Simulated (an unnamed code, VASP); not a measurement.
**Two plane-wave programs on Tl**

INCAR

```
SYSTEM = Tl
PREC = Accurate
ENCUT = 520
EDIFF = 1E-7
ISMEAR = 0
SIGMA = 0.15
LREAL = .FALSE.
LASPH = .TRUE.
NELM = 60
ALGO = Fast
ISIF = 2
LWAVE = .FALSE.
LCHARG = .FALSE.
GGA = PS
NBANDS = 12
```

File KPOINTS:

```
regular mesh
0
G
  18 18 18
  0 0 0
```

The input POSCAR:

```
Tl
1.0
   -1.9410000000      1.9410000000      1.8827700000
    1.9410000000     -1.9410000000      1.8827700000
    1.9410000000      1.9410000000     -1.8827700000
Tl
1
Direct
    0.0000000000      0.0000000000      0.0000000000
```

Input for the unnamed code:

```yaml
crystal:
  lattice:
    - [-1.941, 1.941, 1.88277]
    - [1.941, -1.941, 1.88277]
    - [1.941, 1.941, -1.88277]
  atoms:
    - { symbol: Tl, position: [0.0, 0.0, 0.0] }
basis:
  ecutwfc: 420
kpoints:
  mp_grid: { grid: [18, 18, 18] }
hamiltonian:
  xc: pbesol
scf:
  occupations: { method: gaussian, width: 0.15 }
output:
  forces: true
  stress: true
  eigenvalues: true
```

Change from the starting cell: strain +0.000 along x and y, -0.030 along z, atoms carried along.

Alike in both runs: task single point; functional PBEsol; k mesh 18 × 18 × 18; occupations gaussian, width 0.15 eV; no spin polarisation.

|  | VASP | unnamed code |
| --- | --- | --- |
| version | VASP 6.6.1 | unnamed code |
| potentials or method | VASP PAW PBE potentials, release 64 (Tl_d) | scalar-relativistic, plane waves, PAW |
| plane-wave cutoff (eV) | 520 | 420 |
| valence electrons in the cell | 13 | 13 |

```csv
,VASP,unnamed code,unnamed code less VASP
gap on the k mesh at the Fermi level (eV),none,none,-
pressure (GPa),0.2,0.2,+0.05
"traceless stress, the component that is largest in VASP (GPa)",0.15,0.16,+0.001
```

VASP's potentials were made for PBE, not for PBEsol. A gap of «none» marks a metal or a gap that the smearing closes.

Neither program's run includes spin-orbit coupling.

Time and hardware:

- unnamed code: 7.9 s of wall time on 1 thread of an Arm Neoverse V1, started by `dft run input.yaml --threads 1 --pin off --max-ram 2560MiB --backend cpu --events-out ev --progress --plain --runs-dir out`.

Each time is that of a single run on a host shared with other jobs, which can slow it. A run may also have computed things that aren't shown. The unnamed code was a development build. These times show the scale of the cost.
